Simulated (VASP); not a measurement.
# CsCa3Sn (R3m) in VASP: single point with PBE

Aim: the single point of CsCa3Sn with PBE.

Everything below comes from runs of VASP 6.6.1. Logs are shortened: lines on timing, memory, paths and dates and some standing lists are left out, and cuts for length are marked.

### Step 1. The cell of the first run

It takes space group R3m (No. 160, trigonal). The conventional cell has a = 7.649 Å, b = 7.649 Å, c = 9.710 Å, α = 90.00°, β = 90.00°, γ = 120.00°. Within 3.3 Å of Ca (site symmetry m) lie 2 Sn at 2.52 to 2.98 Å. Within 5.2 Å of Cs (site symmetry 3m) lie 12 Ca at 3.83 to 3.94 Å and 8 Sn at 4.57 to 5.14 Å. Within 3.3 Å of Sn (site symmetry 3m) lie 6 Ca at 2.52 to 2.98 Å.

### Step 2. Single point, PBE

Input file INCAR:

```
SYSTEM = CsCa3Sn
PREC = Accurate
ENCUT = 500
EDIFF = 1E-6
ISMEAR = -1
SIGMA = 0.1
LREAL = .False.
LASPH = .True.
NELM = 120
ALGO = Normal
ISIF = 2
LWAVE = .False.
LCHARG = .False.
GGA = PE
NBANDS = 34
GGA_COMPAT = .False.
```

Input file KPOINTS:

```
Automatic mesh
0
Gamma
  4 4 4
  0 0 0
```

Input file POSCAR:

```
CsCa3Sn
1.0
    3.8246210000      2.2081420000      3.2366190000
   -3.8246210000      2.2081420000      3.2366190000
    0.0000000000     -4.4162930000      3.2366190000
Ca Cs Sn
3 1 1
Direct
    0.5069300000      0.9987400000      0.5069300000
    0.5069300000      0.5069300000      0.9987400000
    0.9987400000      0.5069300000      0.5069300000
    0.0100000000      0.0100000000      0.0100000000
    0.5394300000      0.5394300000      0.5394300000
```

Potentials or basis: VASP PAW PBE potentials, release 64 (Ca_sv, Cs_sv, Sn_d).

Run with:

```console
$ cat potpaw_PBE.64/Ca_sv/POTCAR potpaw_PBE.64/Cs_sv/POTCAR potpaw_PBE.64/Sn_d/POTCAR > POTCAR
$ mpirun -np 1 vasp_std > vasp.out
```

OUTCAR:

```text
SYSTEM = CsCa3Sn
   PREC = Accurate
   ENCUT = 500
   EDIFF = 1E-6
   ISMEAR = -1
   LREAL = .False.
   LASPH = .True.
   NELM = 120
   ISIF = 2
   GGA = PE

 ion  position               nearest neighbor table
   1  0.507  0.999  0.507-   5 2.52   5 2.98
   2  0.507  0.507  0.999-   5 2.52   5 2.98
   3  0.999  0.507  0.507-   5 2.52   5 2.98
   4  0.010  0.010  0.010-
   5  0.539  0.539  0.539-   1 2.52   3 2.52   2 2.52   1 2.98   3 2.98   2 2.98

  LATTYP: Found a trigonal (rhomboedric) cell.
 ALAT       =     5.4753373811
 COS(alpha) =     0.0241455731

  Lattice vectors:

 A1 = (   3.8246210000,   2.2081420000,   3.2366190000)
 A2 = (  -3.8246210000,   2.2081420000,   3.2366190000)
 A3 = (   0.0000000000,  -4.4162930000,   3.2366190000)

Analysis of symmetry for initial positions (statically):
=====================================================================
 Subroutine PRICEL returns:
 Original cell was already a primitive cell.

 Routine SETGRP: Setting up the symmetry group for a
 trigonal (rhombohedral) supercell.

 Subroutine GETGRP returns: Found  6 space group operations
 (whereof  6 operations were pure point group operations)
 out of a pool of 12 trial point group operations.

The static configuration has the point symmetry C_3v.

Analysis of symmetry for dynamics (positions and initial velocities):
=====================================================================
 Subroutine PRICEL returns:
 Original cell was already a primitive cell.

 Routine SETGRP: Setting up the symmetry group for a
 trigonal (rhombohedral) supercell.

 Subroutine GETGRP returns: Found  6 space group operations
 (whereof  6 operations were pure point group operations)
 out of a pool of 12 trial point group operations.

The dynamic configuration has the point symmetry C_3v.

 Subroutine INISYM returns: Found  6 space group operations
 (whereof  6 operations are pure point group operations),
 and found     1 'primitive' translations

----------------------------------------------------------------------------------------

                                     Primitive cell

  volume of cell :     164.0057

  direct lattice vectors                    reciprocal lattice vectors
     3.824621000  2.208142000  3.236619000     0.130731908  0.075478135  0.102988198
    -3.824621000  2.208142000  3.236619000    -0.130731908  0.075478135  0.102988198
     0.000000000 -4.416293000  3.236619000     0.000000000 -0.150956270  0.102987989

  length of vectors
     5.475337381  5.475337381  5.475339845     0.182741209  0.182741209  0.182741132

  position of ions in fractional coordinates (direct lattice)
     0.506930000  0.998740000  0.506930000
     0.506930000  0.506930000  0.998740000
     0.998740000  0.506930000  0.506930000
     0.010000000  0.010000000  0.010000000
     0.539430000  0.539430000  0.539430000

  ion indices of the primitive-cell ions
   primitive index   ion index
                 1           1
                 2           2
                 3           3
                 4           4
                 5           5

----------------------------------------------------------------------------------------

 KPOINTS: Automatic mesh

Automatic generation of k-mesh.
 Grid dimensions read from file:
 generate k-points for:    4    4    4

 Generating k-lattice:

  Cartesian coordinates                     Fractional coordinates (reciprocal lattice)
     0.032682977  0.018869534  0.025747050     0.250000000 -0.000000000  0.000000000
    -0.032682977  0.018869534  0.025747050    -0.000000000  0.250000000  0.000000000
     0.000000000 -0.037739068  0.025746997     0.000000000  0.000000000  0.250000000

  Length of vectors
     0.045685302  0.045685302  0.045685283

  Shift w.r.t. Gamma in fractional coordinates (k-lattice)
     0.000000000  0.000000000  0.000000000

 Subroutine IBZKPT returns following result:
 ===========================================

 Found     13 irreducible k-points:

 Following reciprocal coordinates:
            Coordinates               Weight
  0.000000  0.000000  0.000000      1.000000
  0.250000  0.000000  0.000000      6.000000
  0.500000  0.000000  0.000000      3.000000
  0.250000  0.250000  0.000000      6.000000
  0.500000  0.250000  0.000000     12.000000
 -0.250000  0.250000  0.000000      6.000000
  0.500000  0.500000  0.000000      3.000000
  0.250000  0.250000  0.250000      2.000000
  0.500000  0.250000  0.250000      6.000000
 -0.250000  0.250000  0.250000      6.000000
  0.500000  0.500000  0.250000      6.000000
 -0.250000  0.500000  0.250000      6.000000
  0.500000  0.500000  0.500000      1.000000
   k-points           NKPTS =     13   k-points in BZ     NKDIM =     13   number of bands    NBANDS=     34
   number of dos      NEDOS =    301   number of ions     NIONS =      5
   total plane-waves  NPLWV =  64000
   dimension x,y,z NGX =    40 NGY =   40 NGZ =   40
   dimension x,y,z NGXF=    80 NGYF=   80 NGZF=   80
   ions per type =               3   1   1
   NGX,Y,Z   is equivalent  to a cutoff of  12.15, 12.15, 12.15 a.u.
   NGXF,Y,Z  is equivalent  to a cutoff of  24.29, 24.29, 24.29 a.u.
 SYSTEM =  CsCa3Sn
   PREC   = accura    normal or accurate (medium, high low for compatibility)
   ISTART =      0    job   : 0-new  1-cont  2-samecut
   ICHARG =      2    charge: 1-file 2-atom 10-const
   ISPIN  =      1    spin polarized calculation?
   LNONCOLLINEAR =      F non collinear calculations
   LSORBIT =      F    spin-orbit coupling
   LASPH  =      T    aspherical Exc in radial PAW
   ENCUT  =  500.0 eV  36.75 Ry    6.06 a.u.   9.98  9.98  9.98*2*pi/ulx,y,z
   NELM   =    120;   NELMIN=  2; NELMDL= -5     # of ELM steps
   EDIFF  = 0.1E-05   stopping-criterion for ELM
   LREAL  =      F    real-space projection
   EDIFFG = 0.1E-04   stopping-criterion for IOM
   NSW    =      0    number of steps for IOM
   IBRION =     -1    ionic relax: 0-MD 1-quasi-New 2-CG
   NFREE  =      0    steps in history (QN), initial steepest desc. (CG)
   ISIF   =      2    stress and relaxation
   ISYM   =      2    0-nonsym 1-usesym 2-fastsym
   POTIM  = 0.5000    time-step for ionic-motion
   TEBEG  =    0.0;   TEEND  =   0.0 temperature during run
   PSTRESS=    0.0 pullay stress
   NELECT =      53.0000    total number of electrons
   NUPDOWN=      -1.0000    fix difference up-down
   EMIN   =  10.00;   EMAX   =-10.00  energy-range for DOS
   EFERMI =   0.00;   METHOD = LEGACY
   ISMEAR =    -1;   SIGMA  =   0.10  broadening in eV -4-tet -1-fermi 0-gaus
   EFERMI_NEDOS =   21; number of points for ismear=-14 and -15
   IALGO  =     38    algorithm
   IMIX   =      4    mixing-type and parameters
     AMIX     =   0.40;   BMIX     =  1.00
     AMIX_MAG =   1.60;   BMIX_MAG =  1.00
  volume/ion in A,a.u.               =      32.80       221.35
  Fermi-wavevector in a.u.,A,eV,Ry     =   1.123433  2.122981 17.171936  1.262102
  Thomas-Fermi vector in A             =   2.260099
   LORBIT       =      0    0 simple, 1 ext, 2 COOP (PROOUT), +10 PAW based schemes
   GGA     = PE    functional components
   LHFCALC =     F    Hartree Fock is set to
   AEXX    =    0.0000 exact exchange contribution
   IVDW    =     0    specifies the selected vdW correction
   LEPSILON=     F    determine dielectric tensor
   LRPA    =     F    only Hartree local field effects (RPA)
 non-spin polarized calculation
  energy-cutoff  :      500.00
  volume of cell :      164.01
 maximum number of plane-waves:      4179
   NGX = 19   NGY = 19   NGZ = 19

 number of electron      52.9999989 magnetization

 Free energy of the ion-electron system (eV)
  ---------------------------------------------------
  ext. energy  EPLUGINS =         0.00000000
  ---------------------------------------------------
  free energy    TOTEN  =        -7.61360396 eV

  energy without entropy =       -7.47750671  energy(sigma->0) =       -7.54555533

 E-fermi :   4.2764     XC(G=0):  -8.8125

 val. band max:        4.1953167222   @ k =   0.5000   0.0000   0.0000
 cond. band min:       4.2771402488   @ k =   0.5000   0.0000   0.0000
 fundamental gap:      0.0818235266
 Fermi energy:         4.2763562754

 k-point     1 :       0.0000    0.0000    0.0000
  band No.  band energies     occupation
      1     -37.1319      2.00000
      2     -37.1126      2.00000
      3     -37.1126      2.00000
      4     -18.7102      2.00000
      5     -18.3967      2.00000
      6     -18.3967      2.00000
[... 26 lines left out ...]
     33       6.8790      0.00000
     34       6.8790      0.00000

 k-point     2 :       0.2500    0.0000    0.0000
  band No.  band energies     occupation
      1     -37.1293      2.00000
      2     -37.1146      2.00000
      3     -37.1126      2.00000
      4     -18.7205      2.00000
      5     -18.4714      2.00000
      6     -18.3928      2.00000
[... 26 lines left out ...]
     33       6.8395      0.00000
     34       7.0328      0.00000

 k-point     3 :       0.5000    0.0000    0.0000
  band No.  band energies     occupation
      1     -37.1257      2.00000
      2     -37.1178      2.00000
      3     -37.1126      2.00000
      4     -18.7302      2.00000
      5     -18.5386      2.00000
      6     -18.3885      2.00000
[... 26 lines left out ...]
     33       6.3629      0.00000
     34       6.7487      0.00000

 k-point     4 :       0.2500    0.2500    0.0000
  band No.  band energies     occupation
      1     -37.1273      2.00000
      2     -37.1148      2.00000
      3     -37.1140      2.00000
      4     -18.7243      2.00000
      5     -18.4754      2.00000
      6     -18.4535      2.00000
[... 26 lines left out ...]
     33       6.3472      0.00000
     34       6.9533      0.00000

 k-point     5 :       0.5000    0.2500    0.0000
  band No.  band energies     occupation
      1     -37.1237      2.00000
      2     -37.1177      2.00000
      3     -37.1141      2.00000
      4     -18.7305      2.00000
      5     -18.5396      2.00000
      6     -18.4551      2.00000
[... 26 lines left out ...]
     33       6.1488      0.00000
     34       6.5550      0.00000

 k-point     6 :      -0.2500    0.2500    0.0000
  band No.  band energies     occupation
      1     -37.1268      2.00000
      2     -37.1157      2.00000
      3     -37.1136      2.00000
      4     -18.7268      2.00000
      5     -18.4954      2.00000
      6     -18.4361      2.00000
[... 26 lines left out ...]
     33       6.4261      0.00000
     34       6.8958      0.00000

 k-point     7 :       0.5000    0.5000    0.0000
  band No.  band energies     occupation
      1     -37.1205      2.00000
      2     -37.1176      2.00000
      3     -37.1169      2.00000
      4     -18.7309      2.00000
      5     -18.5467      2.00000
      6     -18.5150      2.00000
[... 26 lines left out ...]
     33       6.2701      0.00000
     34       6.4195      0.00000

 k-point     8 :       0.2500    0.2500    0.2500
  band No.  band energies     occupation
      1     -37.1260      2.00000
      2     -37.1147      2.00000
      3     -37.1147      2.00000
      4     -18.7204      2.00000
      5     -18.4746      2.00000
      6     -18.4746      2.00000
[... 26 lines left out ...]
     33       6.4893      0.00000
     34       6.4893      0.00000

 k-point     9 :       0.5000    0.2500    0.2500
  band No.  band energies     occupation
      1     -37.1227      2.00000
      2     -37.1175      2.00000
      3     -37.1147      2.00000
      4     -18.7223      2.00000
      5     -18.5407      2.00000
      6     -18.4730      2.00000
[... 26 lines left out ...]
     33       6.0883      0.00000
     34       6.1265      0.00000

 k-point    10 :      -0.2500    0.2500    0.2500
  band No.  band energies     occupation
      1     -37.1248      2.00000
      2     -37.1160      2.00000
      3     -37.1147      2.00000
      4     -18.7261      2.00000
      5     -18.4986      2.00000
      6     -18.4739      2.00000
[... 26 lines left out ...]
     33       6.3851      0.00000
     34       6.5717      0.00000

 k-point    11 :       0.5000    0.5000    0.2500
  band No.  band energies     occupation
      1     -37.1203      2.00000
      2     -37.1172      2.00000
      3     -37.1169      2.00000
      4     -18.7171      2.00000
      5     -18.5467      2.00000
      6     -18.5240      2.00000
[... 26 lines left out ...]
     33       6.1841      0.00000
     34       6.3202      0.00000

 k-point    12 :      -0.2500    0.5000    0.2500
  band No.  band energies     occupation
      1     -37.1217      2.00000
      2     -37.1179      2.00000
      3     -37.1153      2.00000
      4     -18.7255      2.00000
      5     -18.5398      2.00000
      6     -18.4882      2.00000
[... 26 lines left out ...]
     33       6.0497      0.00000
     34       6.1991      0.00000

 k-point    13 :       0.5000    0.5000    0.5000
  band No.  band energies     occupation
      1     -37.1202      2.00000
      2     -37.1168      2.00000
      3     -37.1168      2.00000
      4     -18.7024      2.00000
      5     -18.5466      2.00000
      6     -18.5466      2.00000
[... 26 lines left out ...]
     33       6.3018      0.00000
     34       6.3092      0.00000

------------------------ aborting loop because EDIFF is reached ----------------------------------------

  FORCE on cell =-STRESS in cart. coord.  units (eV):
  Direction    XX          YY          ZZ          XY          YZ          ZX
  --------------------------------------------------------------------------------------
  -------------------------------------------------------------------------------------
  Total       16.7843750     16.7843604     13.4596012      0.0000000     -0.0000125      0.0000000
  in kB      163.9671822    163.9670391    131.4873440      0.0000000     -0.0001219      0.0000000
  external PRESSURE =     153.1405218 kB  Pullay stress =       0.0000000 kB

 VOLUME and BASIS-vectors are now :
 -----------------------------------------------------------------------------
  energy-cutoff  :      500.00
  volume of cell :      164.01
      direct lattice vectors                 reciprocal lattice vectors
     3.824621000  2.208142000  3.236619000     0.130731908  0.075478135  0.102988198
    -3.824621000  2.208142000  3.236619000    -0.130731908  0.075478135  0.102988198
     0.000000000 -4.416293000  3.236619000     0.000000000 -0.150956270  0.102987989

 POSITION                                       TOTAL-FORCE (eV/Angst)
 -----------------------------------------------------------------------------------
     -1.88099      1.08598      6.51402        -2.408074      1.390300      1.595626
      0.00000     -2.17198      6.51402         0.000000     -2.780604      1.595626
      1.88099      1.08598      6.51402         2.408074      1.390300      1.595626
      0.00000     -0.00000      0.09710         0.000000      0.000000     -0.263555
      0.00000     -0.00000      5.23779         0.000000      0.000004     -4.523323
 -----------------------------------------------------------------------------------
    total drift:                                0.000000     -0.000000      0.000779

  FREE ENERGIE OF THE ION-ELECTRON SYSTEM (eV)
  ---------------------------------------------------
  free  energy   TOTEN  =        -7.6136039615 eV

  energy  without entropy=       -7.4775067065  energy(sigma->0) =       -7.54555533
```

Wall time 44 s (1 thread of Intel Xeon 8481C, shared host); peak memory 0.27 GiB.

Results:

```yaml
Free_energy: -7.6136 eV
Pressure: 15.3 GPa
Largest_force: 4.523 eV/Å
Band_gap_on_the_k_mesh: zero (an odd number of electrons rules out a gap without spin polarisation)
```

Forces on the atoms (eV/Å):
```
Ca  -2.408  1.390  1.596
Ca   0.000 -2.781  1.596
Ca   2.408  1.390  1.596
Cs   0.000  0.000 -0.264
Sn   0.000  0.000 -4.523
```

Caveat: the cell stands under pressure; spin-orbit coupling is left out, which moves the levels of the heavy elements; forces of over 1 eV/Å act on the atoms, so gaps and moduli don't describe the material at rest.

The gap in the log of VASP goes by the Fermi energy; the results here count the filled bands.